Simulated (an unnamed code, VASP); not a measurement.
# BaTiO3: VASP beside the unnamed code

```
CELL_PARAMETERS angstrom
3.98550 0.00000 0.00000
0.00000 2.83690 2.84515
0.00000 -2.83690 2.84515
ATOMIC_POSITIONS crystal
Ba 0.00000 0.00000 0.00000
Ti 0.50000 0.51240 0.51240
O 0.50000 0.99184 0.50524
O 0.50000 0.50524 0.99184
O 0.00000 0.48740 0.48740
```

Alike in both runs: functional PBE0; k mesh 6 × 6 × 6; occupations fermi-dirac, width 0.05 eV; no spin polarisation.

```csv
,VASP,unnamed code
version,VASP 6.6.1,unnamed code
potentials or method,"VASP PAW PBE potentials, release 64 (Ba_sv, Ti_sv, O)",unnamed-code PAW
plane-wave cutoff (eV),520,420
valence electrons in the cell,40,40
task,single point,band structure
```

|  | VASP | unnamed code | unnamed code less VASP |
| --- | --- | --- | --- |
| gap on the k mesh at the Fermi level (eV) | 4.01 | 4.06 | +0.056 |
| least direct gap on the mesh (eV) | 4.18 | 4.21 | +0.023 |
| pressure (GPa) | -1.6 | -3.2 | -1.62 |
| traceless stress, the component that is largest in VASP (GPa) | -0.42 | -0.42 | 0.000 |
| rms of the force components (eV/Å) | 0.185 | 0.192 | +0.0074 |

Atom by atom the forces differ by 0.014 eV/Å (rms over components).

Spin-orbit coupling is off throughout.

Cost of the runs:

|  | VASP | unnamed code |
| --- | --- | --- |
| wall time | not given | 138 s |
| run on | 8 cores (one MPI rank each) | 2 threads |
| processor | Intel Xeon 6975P-C (Granite Rapids) | AMD EPYC 7R13 (Zen 3) |
| GPUs | none | 1 NVIDIA H100 GPU |
| launch command | `mpirun -np 8 vasp_std > vasp.out` | not recorded |

Each time is that of a single run on a host shared with other jobs, which can slow it. A time includes anything else that the run computed. The unnamed code was a development build.
